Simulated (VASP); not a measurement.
Here is a VASP 6.6.1 calculation.

Contents of INCAR:

```
SYSTEM = Be
PREC = Accurate ; ENCUT = 520
EDIFF = 1E-6 ; ISMEAR = 0
SIGMA = 0.2 ; LREAL = .FALSE.
LASPH = .TRUE. ; NELM = 100
ALGO = Normal ; ISIF = 2
LWAVE = .FALSE. ; LCHARG = .TRUE.
GGA = PE ; LELF = .TRUE.
LVHAR = .TRUE. ; NBANDS = 12
```

The input KPOINTS:

```
Automatic mesh
0
G
  10 6 6
  0 0 0
```

Contents of POSCAR:

```
Be
1.0
   -1.5784156353      0.0000000000     -1.5784156353
   -1.5784156353     -3.1568312706      1.5784156353
   -1.5784156353      3.1568312706      1.5784156353
Be
4
Direct
    0.0000000000      0.0000000000      0.0000000000
    0.5000000000      0.5000000000      0.0000000000
    0.5000000000      0.0000000000      0.5000000000
    0.0000000000      0.5000000000      0.5000000000
```

Potentials or basis: VASP PAW PBE potentials, release 64 (Be).

Run with:

```sh
$ cat potpaw_PBE.64/Be/POTCAR > POTCAR
$ mpirun -np 1 vasp_std > vasp.out
```

Predict the pressure.

0.2 GPa.

Estimate the band gap on the k mesh.

zero (bands 4 and 5 overlap by 1.01 eV).

Run time: the PBE single point behind this (4 atoms in its input) needed 9 s (wall time) on one MPI rank of Intel Xeon 8481C. The host was shared with other jobs.
